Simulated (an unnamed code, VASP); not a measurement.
**BaTiO3: VASP beside the unnamed code**

```
Ba Ti O
1.0
     0.00000    2.89056   -2.91590
    -3.97239    0.00000    0.00000
     0.00000    9.24978    8.16452
Ba Ti O
3 3 9
Cartesian
  0.0000 10.8412 5.1721
  0.0000 5.0601 -0.6597
  0.0000 7.9506 2.2562
  -1.9862 2.1695 -0.5652
  -1.9862 5.0601 2.3507
  -1.9862 7.9506 5.2666
  -3.9724 2.1695 -0.8015
  -3.9724 5.0601 2.1144
  -3.9724 7.9506 5.0303
  -1.9862 0.7728 0.6417
  -1.9862 3.6633 3.5576
  -1.9862 6.5539 6.4735
  -1.9862 3.5662 0.6417
  -1.9862 6.4568 3.5576
  -1.9862 9.3474 6.4735
```

Alike in both runs: task single point; functional PBE; k mesh 7 × 7 × 3; occupations gaussian, width 0.05 eV; no spin polarisation.

```csv
,VASP,unnamed code
version,VASP 6.6.1,unnamed code
potentials or method,"VASP PAW PBE potentials, release 64 (Ba_sv, Ti_sv, O)","scalar-relativistic, plane waves, PAW"
plane-wave cutoff (eV),520,420
valence electrons in the cell,120,120
```

```csv
,VASP,unnamed code,unnamed code less VASP
gap on the k mesh at the Fermi level (eV),2.19,2.22,+0.028
least direct gap on the mesh (eV),2.52,2.54,+0.017
pressure (GPa),3.9,2.1,-1.78
"traceless stress, the component that is largest in VASP (GPa)",7.62,7.03,-0.584
rms of the force components (eV/Å),0.847,0.766,-0.0812
```

Atom by atom the forces differ by 0.111 eV/Å (rms over components).

Spin-orbit coupling is off throughout.

Time and hardware:

- unnamed code: 57 s of wall time on 2 threads of an Intel Xeon at 2.5 GHz (Skylake/Cascade Lake), started by `dft run input.yaml --threads 2 --pin off --max-ram 5120MiB --backend cpu --events-out ev --progress --plain --runs-dir out`.

Each time is that of a single run on a host shared with other jobs, which can slow it. A run may also have computed things that aren't shown. The unnamed code was a development build. These times show the scale of the cost.
